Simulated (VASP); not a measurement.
# WS2 (P6_3/mmc) in VASP: a series of runs

WS2 is run at these levels: LDA; tasks: single point.

Everything below comes from runs of VASP 6.6.1. Logs are shortened: lines on timing, memory, paths and dates and some standing lists are left out, and cuts for length are marked.

## (1) The cell of the first run

The structure is hexagonal, space group P6_3/mmc (No. 194). The conventional cell has a = 3.127 Å, b = 3.127 Å, c = 12.162 Å, α = 90.00°, β = 90.00°, γ = 120.00°. Within 3.2 Å of W (site symmetry -6m2) lie 6 S at 2.39 Å and 6 W at 3.13 Å. Within 3.2 Å of S (site symmetry 3m) lie 3 W at 2.39 Å and 7 S at 3.12 to 3.13 Å.

## (2) Single point, LDA

Contents of INCAR:

```
SYSTEM = WS2
PREC = Accurate ; ENCUT = 500
EDIFF = 1E-6 ; ISMEAR = 0
SIGMA = 0.02 ; LREAL = .FALSE.
LASPH = .TRUE. ; NELM = 120
ALGO = Normal ; ISIF = 2
LWAVE = .FALSE. ; LCHARG = .FALSE.
GGA = CA ; NBANDS = 35
GGA_COMPAT = .FALSE.
```

Contents of KPOINTS:

```
Automatic mesh
0
G
  12 12 2
  0 0 0
```

Contents of POSCAR:

```
WS2
1.0
    3.1267761343      0.0000000028      0.0000000000
   -1.5633880696      2.7078675629      0.0000000000
    0.0000000000      0.0000000000     12.1620844984
W S
2 4
Direct
    0.3333333333      0.6666666667      0.2500000000
    0.6666666667      0.3333333333      0.7500000000
    0.3333333333      0.6666666667      0.6215635041
    0.6666666667      0.3333333333      0.1215635041
    0.3333333333      0.6666666667      0.8784364959
    0.6666666667      0.3333333333      0.3784364959
```

Potentials or basis: VASP PAW LDA potentials, release 64 (W_sv, S).

The run is started by

```
> cat potpaw_LDA.64/W_sv/POTCAR potpaw_LDA.64/S/POTCAR > POTCAR
> mpirun -np 1 vasp_std > vasp.out
```

OUTCAR:

```text
SYSTEM = WS2
   PREC = Accurate
   ENCUT = 500
   EDIFF = 1E-6
   ISMEAR = 0
   LREAL = .FALSE.
   LASPH = .TRUE.
   NELM = 120
   ISIF = 2
   GGA = CA

 ion  position               nearest neighbor table
   1  0.333  0.667  0.250-   4 2.39   6 2.39   4 2.39   6 2.39   4 2.39   6 2.39
   2  0.667  0.333  0.750-   3 2.39   5 2.39   3 2.39   5 2.39   3 2.39   5 2.39
   3  0.333  0.667  0.622-   2 2.39   2 2.39   2 2.39
   4  0.667  0.333  0.122-   1 2.39   1 2.39   1 2.39
   5  0.333  0.667  0.878-   2 2.39   2 2.39   2 2.39
   6  0.667  0.333  0.378-   1 2.39   1 2.39   1 2.39

  LATTYP: Found a hexagonal cell.
 ALAT       =     3.1267761343
 C/A-ratio  =     3.8896563029

  Lattice vectors:

 A1 = (   3.1267761343,   0.0000000028,   0.0000000000)
 A2 = (  -1.5633880696,   2.7078675629,   0.0000000000)
 A3 = (   0.0000000000,   0.0000000000,  12.1620844984)

Analysis of symmetry for initial positions (statically):
=====================================================================
 Subroutine PRICEL returns:
 Original cell was already a primitive cell.

 Routine SETGRP: Setting up the symmetry group for a
 hexagonal supercell.

 Subroutine GETGRP returns: Found 24 space group operations
 (whereof 12 operations were pure point group operations)
 out of a pool of 24 trial point group operations.

The static configuration has the point symmetry D_3d.
 The point group associated with its full space group is D_6h.

Analysis of symmetry for dynamics (positions and initial velocities):
=====================================================================
 Subroutine PRICEL returns:
 Original cell was already a primitive cell.

 Routine SETGRP: Setting up the symmetry group for a
 hexagonal supercell.

 Subroutine GETGRP returns: Found 24 space group operations
 (whereof 12 operations were pure point group operations)
 out of a pool of 24 trial point group operations.

The dynamic configuration has the point symmetry D_3d.
 The point group associated with its full space group is D_6h.

 Subroutine INISYM returns: Found 24 space group operations
 (whereof 12 operations are pure point group operations),
 and found     1 'primitive' translations

----------------------------------------------------------------------------------------

                                     Primitive cell

  volume of cell :     102.9751

  direct lattice vectors                    reciprocal lattice vectors
     3.126776134  0.000000003  0.000000000     0.319818227  0.184647140  0.000000000
    -1.563388070  2.707867563  0.000000000    -0.000000000  0.369294279  0.000000000
     0.000000000  0.000000000 12.162084498     0.000000000  0.000000000  0.082222747

  length of vectors
     3.126776134  3.126776134 12.162084498     0.369294279  0.369294279  0.082222747

  position of ions in fractional coordinates (direct lattice)
     0.333333333  0.666666667  0.250000000
     0.666666667  0.333333333  0.750000000
     0.333333333  0.666666667  0.621563504
     0.666666667  0.333333333  0.121563504
     0.333333333  0.666666667  0.878436496
     0.666666667  0.333333333  0.378436496

  ion indices of the primitive-cell ions
   primitive index   ion index
                 1           1
                 2           2
                 3           3
                 4           4
                 5           5
                 6           6

----------------------------------------------------------------------------------------

 KPOINTS: Automatic mesh

Automatic generation of k-mesh.
 Grid dimensions read from file:
 generate k-points for:   12   12    2

 Generating k-lattice:

  Cartesian coordinates                     Fractional coordinates (reciprocal lattice)
     0.026651519  0.015387262  0.000000000     0.083333333  0.000000000  0.000000000
    -0.000000000  0.030774523  0.000000000     0.000000000  0.083333333  0.000000000
     0.000000000  0.000000000  0.041111374     0.000000000  0.000000000  0.500000000

  Length of vectors
     0.030774523  0.030774523  0.041111374

  Shift w.r.t. Gamma in fractional coordinates (k-lattice)
     0.000000000  0.000000000  0.000000000

 Subroutine IBZKPT returns following result:
 ===========================================

 Found     38 irreducible k-points:

 Following reciprocal coordinates:
            Coordinates               Weight
  0.000000  0.000000  0.000000      1.000000
  0.083333  0.000000  0.000000      6.000000
  0.166667 -0.000000  0.000000      6.000000
  0.250000  0.000000  0.000000      6.000000
  0.333333  0.000000  0.000000      6.000000
  0.416667 -0.000000  0.000000      6.000000
[... 16 lines left out ...]
  0.250000  0.000000  0.500000      6.000000
  0.333333  0.000000  0.500000      6.000000
 [... further k-points ...]
   k-points           NKPTS =     38   k-points in BZ     NKDIM =     38   number of bands    NBANDS=     35
   number of dos      NEDOS =    301   number of ions     NIONS =      6
   total plane-waves  NPLWV =  51840
   dimension x,y,z NGX =    24 NGY =   24 NGZ =   90
   dimension x,y,z NGXF=    48 NGYF=   48 NGZF=  180
   ions per type =               2   4
   NGX,Y,Z   is equivalent  to a cutoff of  12.76, 12.76, 12.30 a.u.
   NGXF,Y,Z  is equivalent  to a cutoff of  25.52, 25.52, 24.60 a.u.
 SYSTEM =  WS2
   PREC   = accura    normal or accurate (medium, high low for compatibility)
   ISTART =      0    job   : 0-new  1-cont  2-samecut
   ICHARG =      2    charge: 1-file 2-atom 10-const
   ISPIN  =      1    spin polarized calculation?
   LNONCOLLINEAR =      F non collinear calculations
   LSORBIT =      F    spin-orbit coupling
   LASPH  =      T    aspherical Exc in radial PAW
   ENCUT  =  500.0 eV  36.75 Ry    6.06 a.u.   5.70  5.70 22.17*2*pi/ulx,y,z
   NELM   =    120;   NELMIN=  2; NELMDL= -5     # of ELM steps
   EDIFF  = 0.1E-05   stopping-criterion for ELM
   LREAL  =      F    real-space projection
   EDIFFG = 0.1E-04   stopping-criterion for IOM
   NSW    =      0    number of steps for IOM
   IBRION =     -1    ionic relax: 0-MD 1-quasi-New 2-CG
   NFREE  =      0    steps in history (QN), initial steepest desc. (CG)
   ISIF   =      2    stress and relaxation
   ISYM   =      2    0-nonsym 1-usesym 2-fastsym
   POTIM  = 0.5000    time-step for ionic-motion
   TEBEG  =    0.0;   TEEND  =   0.0 temperature during run
   PSTRESS=    0.0 pullay stress
   NELECT =      52.0000    total number of electrons
   NUPDOWN=      -1.0000    fix difference up-down
   EMIN   =  10.00;   EMAX   =-10.00  energy-range for DOS
   EFERMI =   0.00;   METHOD = LEGACY
   ISMEAR =     0;   SIGMA  =   0.02  broadening in eV -4-tet -1-fermi 0-gaus
   EFERMI_NEDOS =   21; number of points for ismear=-14 and -15
   IALGO  =     38    algorithm
   IMIX   =      4    mixing-type and parameters
     AMIX     =   0.40;   BMIX     =  1.00
     AMIX_MAG =   1.60;   BMIX_MAG =  1.00
  volume/ion in A,a.u.               =      17.16       115.82
  Fermi-wavevector in a.u.,A,eV,Ry     =   1.303663  2.463565 23.123593  1.699536
  Thomas-Fermi vector in A             =   2.434650
   LORBIT       =      0    0 simple, 1 ext, 2 COOP (PROOUT), +10 PAW based schemes
   GGA     = CA    functional components
   LHFCALC =     F    Hartree Fock is set to
   AEXX    =    0.0000 exact exchange contribution
   IVDW    =     0    specifies the selected vdW correction
   LEPSILON=     F    determine dielectric tensor
   LRPA    =     F    only Hartree local field effects (RPA)
 non-spin polarized calculation
 Gauss-broadening in eV      SIGMA  =   0.02
  energy-cutoff  :      500.00
  volume of cell :      102.98
 maximum number of plane-waves:      2636
 NGX is ok and might be reduce to    24

 number of electron      51.9999994 magnetization

 Free energy of the ion-electron system (eV)
  ---------------------------------------------------
  ext. energy  EPLUGINS =         0.00000000
  ---------------------------------------------------
  free energy    TOTEN  =       -52.52524350 eV

  energy without entropy =      -52.52524350  energy(sigma->0) =      -52.52524350

 E-fermi :   8.0981     XC(G=0): -11.4183

 val. band max:        7.7720488373   @ k =   0.0000   0.0000   0.0000
 cond. band min:       8.6259857295   @ k =   0.1667   0.1667   0.0000
 fundamental gap:      0.8539368923
 Fermi energy:         8.0980692926

 k-point     1 :       0.0000    0.0000    0.0000
  band No.  band energies     occupation
      1     -66.3776      2.00000
      2     -66.3775      2.00000
      3     -30.9399      2.00000
      4     -30.9399      2.00000
      5     -30.7194      2.00000
      6     -30.7194      2.00000
[... 27 lines left out ...]
     34      10.3901      0.00000
     35      12.6123      0.00000

 k-point     2 :       0.0833    0.0000    0.0000
  band No.  band energies     occupation
      1     -66.3760      2.00000
      2     -66.3760      2.00000
      3     -30.9348      2.00000
      4     -30.9347      2.00000
      5     -30.7479      2.00000
      6     -30.7479      2.00000
[... 27 lines left out ...]
     34      10.3541      0.00000
     35      13.1775      0.00000

 k-point     3 :       0.1667   -0.0000    0.0000
  band No.  band energies     occupation
      1     -66.3719      2.00000
      2     -66.3719      2.00000
      3     -30.9206      2.00000
      4     -30.9205      2.00000
      5     -30.8250      2.00000
      6     -30.8250      2.00000
[... 27 lines left out ...]
     34      10.9179      0.00000
     35      14.2867      0.00000

 k-point     4 :       0.2500    0.0000    0.0000
  band No.  band energies     occupation
      1     -66.3663      2.00000
      2     -66.3663      2.00000
      3     -30.9288      2.00000
      4     -30.9288      2.00000
      5     -30.9011      2.00000
      6     -30.9011      2.00000
[... 27 lines left out ...]
     34      11.5090      0.00000
     35      14.6058      0.00000

 k-point     5 :       0.3333    0.0000    0.0000
  band No.  band energies     occupation
      1     -66.3606      2.00000
      2     -66.3606      2.00000
      3     -31.0309      2.00000
      4     -31.0308      2.00000
      5     -30.8816      2.00000
      6     -30.8816      2.00000
[... 638 lines left out ...]
 k-point    22 :       0.1667   -0.0000    0.5000
  band No.  band energies     occupation
      1     -66.3719      2.00000
      2     -66.3719      2.00000
      3     -30.9206      2.00000
      4     -30.9206      2.00000
      5     -30.8250      2.00000
      6     -30.8250      2.00000
[... 27 lines left out ...]
     34      10.8540      0.00000
     35      14.4118      0.00000

 k-point    23 :       0.2500    0.0000    0.5000
  band No.  band energies     occupation
      1     -66.3663      2.00000
      2     -66.3663      2.00000
      3     -30.9288      2.00000
      4     -30.9288      2.00000
      5     -30.9011      2.00000
      6     -30.9011      2.00000
[... 27 lines left out ...]
     34      11.3748      0.00000
     35      14.4203      0.00000

 k-point    24 :       0.3333    0.0000    0.5000
  band No.  band energies     occupation
      1     -66.3606      2.00000
      2     -66.3606      2.00000
      3     -31.0308      2.00000
      4     -31.0308      2.00000
      5     -30.8816      2.00000
      6     -30.8816      2.00000
[... 27 lines left out ...]
     34      11.7344      0.00000
     35      13.6296      0.00000

 [... further k-points ...]
[... 5 lines left out ...]
  --------------------------------------------------------------------------------------
  -------------------------------------------------------------------------------------
  Total        0.2590526      0.2590526      0.2581323     -0.0000000      0.0000000      0.0000000
  in kB        4.0305684      4.0305684      4.0162497     -0.0000000      0.0000000      0.0000000
  external PRESSURE =       4.0257955 kB  Pullay stress =       0.0000000 kB

 VOLUME and BASIS-vectors are now :
 -----------------------------------------------------------------------------
  energy-cutoff  :      500.00
  volume of cell :      102.98
      direct lattice vectors                 reciprocal lattice vectors
     3.126776134  0.000000003  0.000000000     0.319818227  0.184647140  0.000000000
    -1.563388070  2.707867563  0.000000000    -0.000000000  0.369294279  0.000000000
     0.000000000  0.000000000 12.162084498     0.000000000  0.000000000  0.082222747

 POSITION                                       TOTAL-FORCE (eV/Angst)
 -----------------------------------------------------------------------------------
     -0.00000      1.80525      3.04052        -0.000000     -0.000000      0.000000
      1.56339      0.90262      9.12156         0.000000     -0.000000      0.000000
     -0.00000      1.80525      7.55951         0.000000      0.000000     -0.047892
      1.56339      0.90262      1.47847        -0.000000      0.000000     -0.047892
     -0.00000      1.80525     10.68362         0.000000     -0.000000      0.047892
      1.56339      0.90262      4.60258        -0.000000      0.000000      0.047892
 -----------------------------------------------------------------------------------
    total drift:                                0.000000     -0.000000      0.000000

  FREE ENERGIE OF THE ION-ELECTRON SYSTEM (eV)
  ---------------------------------------------------
  free  energy   TOTEN  =       -52.5252434966 eV

  energy  without entropy=      -52.5252434966  energy(sigma->0) =      -52.52524350
```

It took 2 min on 1 thread of Intel Xeon (Emerald Rapids), shared host; peak memory 0.24 GiB.

What came out:

| Quantity | Value |
| --- | --- |
| Free energy | -52.5252 eV |
| Pressure | 0.4 GPa |
| Largest force | 0.048 eV/Å |
| Band gap on the k mesh | 0.85 eV (least direct gap 1.89 eV) |

Forces on the atoms (eV/Å):
```
W    0.000  0.000  0.000
W    0.000  0.000  0.000
S    0.000  0.000 -0.048
S    0.000  0.000 -0.048
S    0.000  0.000  0.048
S    0.000  0.000  0.048
```

Caveat: spin-orbit coupling is left out, which moves the levels of the heavy elements.

## (3) Single point, LDA

Contents of INCAR:

```
PREC = Accurate
ENCUT = 500
EDIFF = 1E-6
ISMEAR = 0
SIGMA = 0.02
LREAL = False
LASPH = True
NELM = 120
ALGO = Normal
ISIF = 2
LWAVE = False
LCHARG = False
NBANDS = 35
GGA_COMPAT = False
```

Contents of KPOINTS:

```
regular mesh
0
Gamma
  12 12 4
```

POSCAR is that of step 2.

Potentials or basis: VASP PAW LDA potentials, release 64 (W_sv, S).

The run is started by

```
> cat potpaw_LDA.64/W_sv/POTCAR potpaw_LDA.64/S/POTCAR > POTCAR
> mpirun -np 1 vasp_std > vasp.out
```

OUTCAR:

```text
PREC = Accurate
   ENCUT = 500
   EDIFF = 1E-6
   ISMEAR = 0
   LREAL = False
   LASPH = True
   NELM = 120
   ISIF = 2

 ion  position               nearest neighbor table
   1  0.333  0.667  0.250-   4 2.39   6 2.39   4 2.39   6 2.39   4 2.39   6 2.39
   2  0.667  0.333  0.750-   3 2.39   5 2.39   3 2.39   5 2.39   3 2.39   5 2.39
   3  0.333  0.667  0.622-   2 2.39   2 2.39   2 2.39
   4  0.667  0.333  0.122-   1 2.39   1 2.39   1 2.39
   5  0.333  0.667  0.878-   2 2.39   2 2.39   2 2.39
   6  0.667  0.333  0.378-   1 2.39   1 2.39   1 2.39

  LATTYP: Found a hexagonal cell.
[... 1120 lines left out ...]
  -------------------------------------------------------------------------------------
  Total        0.2591053      0.2591053      0.2540646     -0.0000000      0.0000000      0.0000000
  in kB        4.0313882      4.0313882      3.9529603     -0.0000000      0.0000000      0.0000000
  external PRESSURE =       4.0052456 kB  Pullay stress =       0.0000000 kB

 VOLUME and BASIS-vectors are now :
 -----------------------------------------------------------------------------
  energy-cutoff  :      500.00
  volume of cell :      102.98
      direct lattice vectors                 reciprocal lattice vectors
     3.126776134  0.000000003  0.000000000     0.319818227  0.184647140  0.000000000
    -1.563388070  2.707867563  0.000000000    -0.000000000  0.369294279  0.000000000
     0.000000000  0.000000000 12.162084498     0.000000000  0.000000000  0.082222747

 POSITION                                       TOTAL-FORCE (eV/Angst)
 -----------------------------------------------------------------------------------
     -0.00000      1.80525      3.04052        -0.000000      0.000000      0.000000
      1.56339      0.90262      9.12156         0.000000     -0.000000      0.000000
     -0.00000      1.80525      7.55951         0.000000      0.000000     -0.048125
      1.56339      0.90262      1.47847        -0.000000     -0.000000     -0.048125
     -0.00000      1.80525     10.68362         0.000000      0.000000      0.048125
      1.56339      0.90262      4.60258        -0.000000      0.000000      0.048125
 -----------------------------------------------------------------------------------
    total drift:                                0.000000     -0.000000      0.000000

  FREE ENERGIE OF THE ION-ELECTRON SYSTEM (eV)
  ---------------------------------------------------
  free  energy   TOTEN  =       -52.5254740043 eV

  energy  without entropy=      -52.5254740043  energy(sigma->0) =      -52.52547400
```

stdout:

```text
POSCAR found type information on POSCAR W S
 POSCAR found :  2 types and       6 ions
 scaLAPACK will be used
 LDA part: xc-table for (Slater(with rela. corr.)+CA(PZ))
 , standard interpolation
 POSCAR, INCAR and KPOINTS ok, starting setup
 FFT: planning ... GRIDC
 FFT: planning ... GRID_SOFT
 FFT: planning ... GRID
 WAVECAR not read
 entering main loop
```

Wall time 2.5 min (1 thread of Intel Xeon (Emerald Rapids), shared host); peak memory 0.28 GiB.

Results:

```yaml
Free_energy: -52.5255 eV
Pressure: 0.4 GPa
Largest_force: 0.048 eV/Å
Band_gap_on_the_k_mesh: 0.85 eV (least direct gap 1.89 eV)
```

Forces in eV/Å, atoms in the order of the input:
```
W    0.000  0.000  0.000
W    0.000  0.000  0.000
S    0.000  0.000 -0.048
S    0.000  0.000 -0.048
S    0.000  0.000  0.048
S    0.000  0.000  0.048
```

Levels at points of the mesh, in eV from the valence-band top:
| k point | band 24 | band 25 | band 26 | band 27 | band 28 | band 29 |
| --- | --- | --- | --- | --- | --- | --- |
| (0.00, 0.00, 0.00) | -1.45 | -1.40 | 0.00 | 2.32 | 2.32 | 2.33 |
| (0.50, 0.00, 0.00) | -1.78 | -1.73 | -1.59 | 2.33 | 2.38 | 2.55 |
| (0.00, 0.00, 0.50) | -2.27 | -0.33 | -0.33 | 2.31 | 2.31 | 2.31 |
| (0.50, 0.00, 0.50) | -1.85 | -1.67 | -1.67 | 2.35 | 2.35 | 2.78 |

Caveat: spin-orbit coupling is left out, which moves the levels of the heavy elements. A k mesh can miss the band edges.
